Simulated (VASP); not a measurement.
Here is a VASP 6.6.1 calculation.

The input INCAR:

```
ALGO = Normal
EDIFF = 1E-7
EDIFFG = -0.08
ENCUT = 600
GGA = PE
GGA_COMPAT = False
IBRION = 2
ISIF = 3
ISMEAR = 0
LASPH = True
LCHARG = False
LMAXMIX = 6
LREAL = False
LWAVE = False
NELM = 200
NELMIN = 4
NSW = 36
PREC = Accurate
SIGMA = 0.2
```

KPOINTS

```
k-points
0
Gamma
  4 4 2
```

The input POSCAR:

```
PrScO
1.0
    4.2659457700      0.0000000000      0.0000000000
   -2.1329728800      3.6944174100      0.0000000000
    0.0000000000      0.0000000000      8.0577099300
Pr Sc O
2 2 2
Direct
    0.0000000000      0.0000000000      0.2022100000
    0.0000000000      0.0000000000      0.7977900000
    0.3333333300      0.6666666700      0.0000000000
    0.6666666700      0.3333333300      0.0000000000
    0.0000000000      0.0000000000      0.5000000000
    0.0000000000      0.0000000000      0.0000000000
```

Potentials or basis: VASP PAW PBE potentials, release 64 (Pr_3, Sc_sv, O), 4f in core.

Launch:

```console
$ cat potpaw_PBE.64/Pr_3/POTCAR potpaw_PBE.64/Sc_sv/POTCAR potpaw_PBE.64/O/POTCAR > POTCAR
$ mpirun -np 1 vasp_std > vasp.out
```

Question: Predict the band gap on the k mesh.

Answer: Zero (bands 28 and 29 overlap by 0.11 eV).

Question: Predict the relaxed cell.

Answer: a = 4.384 Å, b = 4.384 Å, c = 9.512 Å, α = 90.00°, β = 90.00°, γ = 120.00°.

Question: What does it give for the space group after relaxing (to 0.1 Å)?

Answer: P6/mmm (No. 191).

Question: Predict the relaxed volume.

Answer: 26.39 Å³/atom.

Final structure:
```cif
data_structure
_symmetry_space_group_name_H-M 'P 1'
_symmetry_Int_Tables_number 1
_cell_length_a 4.3841
_cell_length_b 4.3841
_cell_length_c 9.5123
_cell_angle_alpha 90.000
_cell_angle_beta 90.000
_cell_angle_gamma 120.000
_cell_volume 158.33
loop_
_atom_site_label
_atom_site_type_symbol
_atom_site_fract_x
_atom_site_fract_y
_atom_site_fract_z
_atom_site_occupancy
Pr1 Pr 0.00000 0.00000 0.27386 1
Pr2 Pr 0.00000 0.00000 0.72614 1
Sc1 Sc 0.33333 0.66667 0.00000 1
Sc2 Sc 0.66667 0.33333 0.00000 1
O1 O 0.00000 0.00000 0.50000 1
O2 O 0.00000 0.00000 0.00000 1
```

Caveat: the k points lie up to 0.41 Å⁻¹ apart in the final cell; the volume moved by over 15 % at a fixed basis, so the end points are rough; spin-orbit coupling is left out, which moves the levels of the heavy elements; the 4f electrons are frozen in the core, so they carry no moment and show no levels; the run has no spin polarisation. With open d or f shells a metallic result of PBE can be an artefact of self-interaction; +U or a hybrid may open a gap.

Cost: the PBE cell relaxation behind this (6 atoms in its input) took 27 min of wall time on one MPI rank of AMD EPYC 7R13 (Zen 3). The host was shared with other jobs.
